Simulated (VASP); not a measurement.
# AlRu in VASP: single point with PBE

Aim: the single point of AlRu with PBE.

Program: VASP 6.6.1. These are calculated values, not measurements. Logs are shortened: lines on timing, memory, paths and dates and some standing lists are left out, and cuts for length are marked.

## (1) The cell of the first run

The cell holds a slab with vacuum, 8 atoms: a = 3.004 Å, b = 4.248 Å, c = 32.822 Å, α = 90.00°, β = 90.00°, γ = 90.00°.

## (2) Single point, PBE

INCAR

```
SYSTEM = AlRu
ALGO = Normal
DIPOL = 0.5 0.5 0.280
EDIFF = 1E-6
ENCUT = 400
GGA = PE
GGA_COMPAT = .FALSE.
IDIPOL = 3
ISIF = 2
ISMEAR = 1
LASPH = .TRUE.
LCHARG = .FALSE.
LDIPOL = .TRUE.
LREAL = .FALSE.
LWAVE = .FALSE.
NBANDS = 44
NELM = 120
NELMDL = -8
PREC = Accurate
SIGMA = 0.1
```

KPOINTS

```
k-points
0
G
  12 8 1
  0 0 0
```

POSCAR

```
AlRu
1.0
    3.0037825000      0.0000000000      0.0000000000
    0.0000000000      4.2479899698      0.0000000000
    0.0000000000      0.0000000000     32.8221673740
Ru Al
4 4
Direct
    0.0000000000      0.0000000000      0.1828032845
    0.0000000000      0.5000000000      0.2467861852
    0.0000000000      0.0000000000      0.3123814909
    0.0000000000      0.5000000000      0.3787833263
    0.5000000000      0.5000000000      0.1828032845
    0.5000000000      0.0000000000      0.2476189816
    0.5000000000      0.5000000000      0.3106362395
    0.5000000000      0.0000000000      0.3754810383
```

Potentials or basis: VASP PAW PBE potentials, release 64 (Ru_pv, Al).

On the command line:

```sh
$ cat potpaw_PBE.64/Ru_pv/POTCAR potpaw_PBE.64/Al/POTCAR > POTCAR
$ mpirun -np 1 vasp_std > vasp.out
```

OUTCAR:

```text
SYSTEM = AlRu
   EDIFF = 1E-6
   ENCUT = 400
   GGA = PE
   ISIF = 2
   ISMEAR = 1
   LASPH = .TRUE.
   LREAL = .FALSE.
   NELM = 120
   NELMDL = -8
   PREC = Accurate

 ion  position               nearest neighbor table
   1  0.000  0.000  0.183-   5 2.60   5 2.60   5 2.60   5 2.60   6 2.60   6 2.60   2 2.99   2 2.99

   2  0.000  0.500  0.247-   7 2.58   7 2.58   5 2.58   5 2.58   6 2.60   6 2.60   6 2.60   6 2.60
                             1 2.99   1 2.99   3 3.02   3 3.02
   3  0.000  0.000  0.312-   8 2.56   8 2.56   7 2.60   7 2.60   7 2.60   7 2.60   6 2.60   6 2.60
                             2 3.02   2 3.02   4 3.04   4 3.04
   4  0.000  0.500  0.379-   8 2.60   8 2.60   8 2.60   8 2.60   7 2.69   7 2.69   3 3.04   3 3.04

   5  0.500  0.500  0.183-   2 2.58   2 2.58   1 2.60   1 2.60   1 2.60   1 2.60   6 3.01   6 3.01

   6  0.500  0.000  0.248-   2 2.60   2 2.60   2 2.60   2 2.60   3 2.60   3 2.60   1 2.60   1 2.60
                             7 2.96   7 2.96   5 3.01   5 3.01
   7  0.500  0.500  0.311-   2 2.58   2 2.58   3 2.60   3 2.60   3 2.60   3 2.60   4 2.69   4 2.69
                             6 2.96   6 2.96   8 3.01   8 3.01
   8  0.500  0.000  0.375-   3 2.56   3 2.56   4 2.60   4 2.60   4 2.60   4 2.60   7 3.01   7 3.01

  LATTYP: Found a simple orthorhombic cell.
 ALAT       =     3.0037825000
 B/A-ratio  =     1.4142135690
 C/A-ratio  =    10.9269454010

  Lattice vectors:

 A1 = (   3.0037825000,   0.0000000000,   0.0000000000)
 A2 = (   0.0000000000,   4.2479899698,   0.0000000000)
 A3 = (   0.0000000000,   0.0000000000,  32.8221673740)

Analysis of symmetry for initial positions (statically):
=====================================================================
 Subroutine PRICEL returns:
 Original cell was already a primitive cell.

 Routine SETGRP: Setting up the symmetry group for a
 simple orthorhombic supercell.

 Subroutine GETGRP returns: Found  4 space group operations
 (whereof  4 operations were pure point group operations)
 out of a pool of  8 trial point group operations.

The static configuration has the point symmetry C_2v.

Analysis of symmetry for dynamics (positions and initial velocities):
=====================================================================
 Subroutine PRICEL returns:
 Original cell was already a primitive cell.

 Routine SETGRP: Setting up the symmetry group for a
 simple orthorhombic supercell.

 Subroutine GETGRP returns: Found  4 space group operations
 (whereof  4 operations were pure point group operations)
 out of a pool of  8 trial point group operations.

The dynamic configuration has the point symmetry C_2v.

 Subroutine INISYM returns: Found  4 space group operations
 (whereof  4 operations are pure point group operations),
 and found     1 'primitive' translations

----------------------------------------------------------------------------------------

                                     Primitive cell

  volume of cell :     418.8121

  direct lattice vectors                    reciprocal lattice vectors
     3.003782500  0.000000000  0.000000000     0.332913585  0.000000000  0.000000000
     0.000000000  4.247989970  0.000000000     0.000000000  0.235405452  0.000000000
     0.000000000  0.000000000 32.822167374     0.000000000  0.000000000  0.030467214

  length of vectors
     3.003782500  4.247989970 32.822167374     0.332913585  0.235405452  0.030467214

  position of ions in fractional coordinates (direct lattice)
     0.000000000  0.000000000  0.182803284
     0.000000000  0.500000000  0.246786185
     0.000000000  0.000000000  0.312381491
     0.000000000  0.500000000  0.378783326
     0.500000000  0.500000000  0.182803284
     0.500000000  0.000000000  0.247618982
     0.500000000  0.500000000  0.310636239
     0.500000000  0.000000000  0.375481038

  ion indices of the primitive-cell ions
   primitive index   ion index
                 1           1
                 2           2
                 3           3
                 4           4
                 5           5
                 6           6
                 7           7
                 8           8

----------------------------------------------------------------------------------------

 KPOINTS: k-points

Automatic generation of k-mesh.
 Grid dimensions read from file:
 generate k-points for:   12    8    1

 Generating k-lattice:

  Cartesian coordinates                     Fractional coordinates (reciprocal lattice)
     0.027742799  0.000000000  0.000000000     0.083333333  0.000000000  0.000000000
     0.000000000  0.029425682  0.000000000     0.000000000  0.125000000  0.000000000
     0.000000000  0.000000000  0.030467214     0.000000000  0.000000000  1.000000000

  Length of vectors
     0.027742799  0.029425682  0.030467214

  Shift w.r.t. Gamma in fractional coordinates (k-lattice)
     0.000000000  0.000000000  0.000000000

 Subroutine IBZKPT returns following result:
 ===========================================

 Found     35 irreducible k-points:

 Following reciprocal coordinates:
            Coordinates               Weight
  0.000000  0.000000  0.000000      1.000000
  0.083333  0.000000  0.000000      2.000000
  0.166667  0.000000  0.000000      2.000000
  0.250000  0.000000  0.000000      2.000000
  0.333333  0.000000  0.000000      2.000000
  0.416667  0.000000  0.000000      2.000000
[... 16 lines left out ...]
  0.083333  0.375000  0.000000      4.000000
  0.166667  0.375000  0.000000      4.000000
 [... further k-points ...]
   k-points           NKPTS =     35   k-points in BZ     NKDIM =     35   number of bands    NBANDS=     44
   number of dos      NEDOS =    301   number of ions     NIONS =      8
   total plane-waves  NPLWV = 120960
   dimension x,y,z NGX =    20 NGY =   28 NGZ =  216
   dimension x,y,z NGXF=    40 NGYF=   56 NGZF=  432
   ions per type =               4   4
   NGX,Y,Z   is equivalent  to a cutoff of  11.07, 10.96, 10.94 a.u.
   NGXF,Y,Z  is equivalent  to a cutoff of  22.14, 21.92, 21.88 a.u.
 SYSTEM =  AlRu
   PREC   = accura    normal or accurate (medium, high low for compatibility)
   ISTART =      0    job   : 0-new  1-cont  2-samecut
   ICHARG =      2    charge: 1-file 2-atom 10-const
   ISPIN  =      1    spin polarized calculation?
   LNONCOLLINEAR =      F non collinear calculations
   LSORBIT =      F    spin-orbit coupling
   LASPH  =      T    aspherical Exc in radial PAW
   ENCUT  =  400.0 eV  29.40 Ry    5.42 a.u.   4.90  6.93 53.52*2*pi/ulx,y,z
   NELM   =    120;   NELMIN=  2; NELMDL= -8     # of ELM steps
   EDIFF  = 0.1E-05   stopping-criterion for ELM
   LREAL  =      F    real-space projection
   EDIFFG = 0.1E-04   stopping-criterion for IOM
   NSW    =      0    number of steps for IOM
   IBRION =     -1    ionic relax: 0-MD 1-quasi-New 2-CG
   NFREE  =      0    steps in history (QN), initial steepest desc. (CG)
   ISIF   =      2    stress and relaxation
   ISYM   =      2    0-nonsym 1-usesym 2-fastsym
   POTIM  = 0.5000    time-step for ionic-motion
   TEBEG  =    0.0;   TEEND  =   0.0 temperature during run
   PSTRESS=    0.0 pullay stress
   NELECT =      68.0000    total number of electrons
   NUPDOWN=      -1.0000    fix difference up-down
   EMIN   =  10.00;   EMAX   =-10.00  energy-range for DOS
   EFERMI =   0.00;   METHOD = LEGACY
   ISMEAR =     1;   SIGMA  =   0.10  broadening in eV -4-tet -1-fermi 0-gaus
   EFERMI_NEDOS =   21; number of points for ismear=-14 and -15
   IALGO  =     38    algorithm
   IMIX   =      4    mixing-type and parameters
     AMIX     =   0.40;   BMIX     =  1.00
     AMIX_MAG =   1.60;   BMIX_MAG =  1.00
  volume/ion in A,a.u.               =      52.35       353.29
  Fermi-wavevector in a.u.,A,eV,Ry     =   0.893110  1.687732 10.852614  0.797645
  Thomas-Fermi vector in A             =   2.015145
   LORBIT       =      0    0 simple, 1 ext, 2 COOP (PROOUT), +10 PAW based schemes
   GGA     = PE    functional components
   LHFCALC =     F    Hartree Fock is set to
   AEXX    =    0.0000 exact exchange contribution
   IVDW    =     0    specifies the selected vdW correction
   LEPSILON=     F    determine dielectric tensor
   LRPA    =     F    only Hartree local field effects (RPA)
 non-spin polarized calculation
 Methfessel and Paxton  Order N= 1 SIGMA  =   0.10
  energy-cutoff  :      400.00
  volume of cell :      418.81
 maximum number of plane-waves:      7712
 NGX is ok and might be reduce to    20
   NGX =  9   NGY = 13   NGZ =107

 dipolmoment           0.000000      0.000000     -0.001307 electrons x Angstroem

 number of electron      67.9999977 magnetization

 dipolmoment           0.000000      0.000000      0.002663 electrons x Angstroem

 Free energy of the ion-electron system (eV)
  ---------------------------------------------------
  ext. energy  EPLUGINS =         0.00000000
  ---------------------------------------------------
  free energy    TOTEN  =       -53.44373965 eV

  energy without entropy =      -53.43954741  energy(sigma->0) =      -53.44234224

 E-fermi :  -0.6633     XC(G=0):  -3.8726

 val. band max:       -0.6753225514   @ k =   0.4167   0.2500   0.0000
 cond. band min:      -0.6584771870   @ k =   0.0833   0.1250   0.0000
 fundamental gap:      0.0168453644
 Fermi energy:        -0.6633302032

 k-point     1 :       0.0000    0.0000    0.0000
  band No.  band energies     occupation
      1     -42.6592      2.00000
      2     -42.6592      2.00000
      3     -42.5835      2.00000
      4     -42.5816      2.00000
      5     -42.5165      2.00000
      6     -42.5010      2.00000
[... 36 lines left out ...]
     43       4.1400      0.00000
     44       4.4361      0.00000
[... 1040 lines left out ...]
      4     -42.5710      2.00000
      5     -42.5604      2.00000
      6     -42.5535      2.00000
[... 36 lines left out ...]
     43       4.9112      0.00000
     44       5.2765      0.00000

 [... further k-points ...]

------------------------ aborting loop because EDIFF is reached ----------------------------------------

 vacuum level on the upper side and lower side of the slab       (xc-potential included)         0.014        -0.023

  FORCE on cell =-STRESS in cart. coord.  units (eV):
  Direction    XX          YY          ZZ          XY          YZ          ZX
  --------------------------------------------------------------------------------------
  -------------------------------------------------------------------------------------
  Total       -5.1833773     -6.4244979     -1.7605971      0.0000000      0.0000000      0.0000000
  in kB      -19.8291538    -24.5770952     -6.7352131      0.0000000      0.0000000      0.0000000
  external PRESSURE =     -17.0471540 kB  Pullay stress =       0.0000000 kB

 VOLUME and BASIS-vectors are now :
 -----------------------------------------------------------------------------
  energy-cutoff  :      400.00
  volume of cell :      418.81
      direct lattice vectors                 reciprocal lattice vectors
     3.003782500  0.000000000  0.000000000     0.332913585  0.000000000  0.000000000
     0.000000000  4.247989970  0.000000000     0.000000000  0.235405452  0.000000000
     0.000000000  0.000000000 32.822167374     0.000000000  0.000000000  0.030467214

 POSITION                                       TOTAL-FORCE (eV/Angst)
 -----------------------------------------------------------------------------------
      0.00000      0.00000      6.00000         0.000000      0.000000      0.005219
      0.00000      2.12399      8.10006         0.000000      0.000000      0.264769
      0.00000      0.00000     10.25304         0.000000      0.000000     -0.240701
      0.00000      2.12399     12.43249         0.000000      0.000000     -0.677639
      1.50189      2.12399      6.00000         0.000000      0.000000     -0.041961
      1.50189      0.00000      8.12739         0.000000      0.000000     -0.022902
      1.50189      2.12399     10.19575         0.000000      0.000000      0.479186
      1.50189      0.00000     12.32410         0.000000      0.000000      0.234028
 -----------------------------------------------------------------------------------
    total drift:                               -0.000000      0.000000      0.000565

  FREE ENERGIE OF THE ION-ELECTRON SYSTEM (eV)
  ---------------------------------------------------
  free  energy   TOTEN  =       -53.4437396522 eV

  energy  without entropy=      -53.4395474144  energy(sigma->0) =      -53.44234224

 vacuum level on the upper side and lower side of the slab         4.040         4.002
```

Run time: 10 min. Hardware: 1 thread of Oxide Virtual Turin-like, shared host; peak memory 0.52 GiB.

What came out:

```yaml
Free_energy: -53.4437 eV
Largest_force: 0.678 eV/Å
Band_gap_on_the_k_mesh: zero (bands 34 and 35 overlap by 1.49 eV)
```

Forces on the atoms (eV/Å):
```
Ru   0.000  0.000  0.005
Ru   0.000  0.000  0.265
Ru   0.000  0.000 -0.241
Ru   0.000  0.000 -0.678
Al   0.000  0.000 -0.042
Al   0.000  0.000 -0.023
Al   0.000  0.000  0.479
Al   0.000  0.000  0.234
```

Levels at points of the mesh, in eV from the Fermi level:
```csv
k point,band 30,band 31,band 32,band 33,band 34,band 35,band 36,band 37,band 38,band 39
"(0.00, 0.00, 0.00)",-0.66,-0.62,-0.23,-0.14,-0.11,0.01,0.07,0.14,0.27,2.28
"(0.50, 0.00, 0.00)",-0.45,-0.41,0.12,0.66,0.87,1.06,2.16,2.24,2.35,2.68
"(0.00, 0.50, 0.00)",-1.33,-0.86,-0.86,-0.12,-0.08,0.27,0.28,0.56,0.61,2.38
"(0.50, 0.50, 0.00)",-0.71,-0.50,-0.43,-0.40,-0.36,0.57,0.62,1.20,1.24,2.01
```
